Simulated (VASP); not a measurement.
HgTe: single point with PBEsol

Crystal: HgTe.

```
Hg Te
1.0
    -3.04560    3.04560    1.55941
     3.04560   -3.04560    1.55941
     3.04560    3.04560   -1.55941
Hg Te
1 1
Direct
  0.75000 0.25000 0.50000
  0.00000 0.00000 0.00000
```

| Item | Value |
| --- | --- |
| Program | VASP 6.6.1 |
| Task | single point |
| Functional | PBEsol |
| Potentials or basis | VASP PAW PBE potentials, release 64 (Hg, Te) |
| Cutoff | 500 eV |
| k mesh | 4 × 4 × 4 |
| Occupations | fermi-dirac, width 0.05 eV |
| Spin | no spin polarisation |

```
Pressure               : -3.4 GPa
Band gap on the k mesh : zero (bands 9 and 10 overlap by 2.33 eV)
```

Stress tensor (GPa, compression positive):
```
-7.36  0.00  0.00
 0.00 -7.36  0.00
 0.00  0.00  4.55
```

Levels at points of the mesh, in eV from the Fermi level:
| k point | band 5 | band 6 | band 7 | band 8 | band 9 | band 10 | band 11 | band 12 | band 13 | band 14 |
| --- | --- | --- | --- | --- | --- | --- | --- | --- | --- | --- |
| (0.00, 0.00, 0.00) | -5.90 | -5.90 | -3.11 | -1.96 | -1.96 | 4.11 | 4.97 | 7.25 | 7.25 | 9.70 |
| (0.50, 0.00, 0.00) | -6.11 | -5.85 | -3.98 | -1.51 | -0.64 | 0.20 | 3.57 | 4.21 | 6.26 | 8.54 |
| (0.50, 0.50, 0.00) | -5.87 | -5.84 | -5.74 | -0.41 | 1.90 | 2.32 | 3.31 | 3.95 | 9.39 | 10.76 |
| (0.50, 0.50, 0.50) | -5.87 | -5.81 | -4.08 | -3.88 | -3.88 | 3.75 | 7.82 | 8.42 | 8.42 | 12.29 |

Wall time 40 s on 1 thread of Intel Xeon 8259CL (shared host), peak memory 0.17 GiB.

Caveat: the k points lie up to 0.57 Å⁻¹ apart, too coarse for converged energies and pressures of a metal; the PAW data sets were made with another functional, which shifts forces and pressure a little; spin-orbit coupling is left out, which moves the levels of the heavy elements.
